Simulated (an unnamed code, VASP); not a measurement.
# Ge15Pt in VASP and in the unnamed code

```
Pt Ge
1.0
     0.00000    5.65754    5.65754
     5.65754    0.00000    5.65754
     5.65754    5.65754    0.00000
Pt Ge
1 15
Direct
  0.00000 0.00000 0.00000
  0.00029 0.00029 0.49971
  0.00029 0.49971 0.00029
  0.00029 0.49971 0.49971
  0.49971 0.00029 0.00029
  0.49971 0.00029 0.49971
  0.49971 0.49971 0.00029
  0.50000 0.50000 0.50000
  0.12267 0.12267 0.12267
  0.12267 0.12267 0.63200
  0.12267 0.63200 0.12267
  0.12366 0.62545 0.62545
  0.63200 0.12267 0.12267
  0.62545 0.12366 0.62545
  0.62545 0.62545 0.12366
  0.62545 0.62545 0.62545
```

Alike in both runs: task single point; functional PBEsol; k mesh 3 × 3 × 3; occupations gaussian, width 0.05 eV; no spin polarisation.

```csv
,VASP,unnamed code
version,VASP 6.6.1,unnamed code
potentials or method,"VASP PAW PBE potentials, release 64 (Pt, Ge_d)","scalar-relativistic, plane waves, PAW"
plane-wave cutoff (eV),500,420
valence electrons in the cell,220,228
```

The unnamed code gave:

| Quantity | Value |
| --- | --- |
| gap on the k mesh at the Fermi level (eV) | none |
| pressure (GPa) | 0.4 |
| rms of the force components (eV/Å) | 0.030 |

**Question.** What did VASP give for the same quantities?

**Answer.** gap on the k mesh at the Fermi level (eV): none; pressure (GPa): 0.2; rms of the force components (eV/Å): 0.028.

VASP's potentials were made for PBE, not for PBEsol. Atom by atom the forces differ by 0.003 eV/Å (rms over components). A gap of «none» marks a metal or a gap that the smearing closes. VASP's potentials hold 220 valence electrons a cell and the unnamed code's 228, so a difference there can come from the potentials and not from the codes.

Neither program's run includes spin-orbit coupling.

Cost of the runs:

- unnamed code: 9.2 s of wall time on 4 threads of an Arm Neoverse V2, started by `dft run input.yaml --threads 4 --pin off --max-ram 8192MiB --backend cpu --events-out ev --progress --plain --runs-dir out`.

Each run was timed once on a shared host, so it is rough. A time includes anything else that the run computed. The unnamed code was a development build. These times show the scale of the cost.
